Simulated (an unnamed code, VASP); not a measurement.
**One calculation of W, two programs**

```
CELL_PARAMETERS angstrom
2.73684 0.00000 0.00000
-1.36842 2.37017 0.00000
0.00000 0.00000 4.85706
ATOMIC_POSITIONS crystal
W 0.33333 0.66667 0.25000
W 0.66667 0.33333 0.75000
```

Alike in both runs: task single point; functional LDA; k mesh 15 × 15 × 8; occupations fermi-dirac, width 0.1 eV; no spin polarisation.

```csv
,VASP,unnamed code
version,VASP 6.6.1,unnamed code
potentials or method,"VASP PAW LDA potentials, release 64 (W_sv), cutoff 520 eV","plane waves (420 eV) with PAW, scalar-relativistic"
valence electrons in the cell,28,28
```

```tsv
	VASP	unnamed code	unnamed code less VASP
pressure (GPa)	1.6	-0.2	-1.76
traceless stress, the component that is largest in VASP (GPa)	-0.66	-0.31	+0.350
```

LDA's correlation is that of Perdew and Zunger in VASP and of Perdew and Wang (1992) in the unnamed code.

Neither program's run includes spin-orbit coupling.
